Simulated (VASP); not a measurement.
Set up this calculation in VASP 6.6.1, as the native input.

```
Task                   : single point
Functional             : PBE
Potentials or basis    : VASP PAW PBE potentials, release 64 (Zr_sv, O)
Cutoff                 : 600 eV
k mesh                 : 6 × 6 × 6
Occupations            : gaussian, width 0.05 eV
Spin                   : no spin polarisation
Dipole correction      : no
Further INCAR settings : ALGO = Normal; EDIFF = 1e-06; NBANDS = 33
```

The structure of ZrO2 lies in POSCAR:

```
ZrO2
1.0
    3.5961000000      0.0000000000      0.0000000000
    0.0000000000      3.5961000000      0.0000000000
    0.0000000000      0.0000000000      5.1770000000
Zr O
2 4
Direct
    0.0011003422      0.0038551688     -0.0008156333
    0.5076622770      0.5020617005      0.4951107771
   -0.0047606677      0.4820078073      0.2021024443
   -0.0008711319      0.4986792986      0.7031898156
    0.5003849781      0.0006757753      0.3031753077
    0.4964842023      0.0127202496      0.7972372887
```

This cell differs from its parent crystal: atoms moved at random.

These files were run (other wordings do the same):

INCAR

```
SYSTEM = ZrO2
ALGO = Normal
EDIFF = 1E-6
ENCUT = 600
GGA = PE
GGA_COMPAT = .False.
ISIF = 2
ISMEAR = 0
LASPH = .True.
LCHARG = .False.
LREAL = .False.
LWAVE = .False.
NBANDS = 33
NELM = 120
PREC = Accurate
SIGMA = 0.05
```

KPOINTS

```
k-points
0
Gamma
  6 6 6
  0 0 0
```

Potentials or basis: VASP PAW PBE potentials, release 64 (Zr_sv, O).

The run is started by

```console
$ cat potpaw_PBE.64/Zr_sv/POTCAR potpaw_PBE.64/O/POTCAR > POTCAR
$ mpirun -np 1 vasp_std > vasp.out
```

Results of the run:

```yaml
Pressure: 6.4 GPa
Largest_force: 1.236 eV/Å
Band_gap_on_the_k_mesh: 3.98 eV (least direct gap 4.07 eV)
```

Caveat: the cell differs from its parent crystal (atoms moved at random); the cell stands under pressure; forces of over 1 eV/Å act on the atoms, so gaps and moduli don't describe the material at rest.

Run time: 7.9 min on 1 thread of Oxide Virtual Turin-like Processor, with other jobs on the host, peak memory 0.32 GiB.
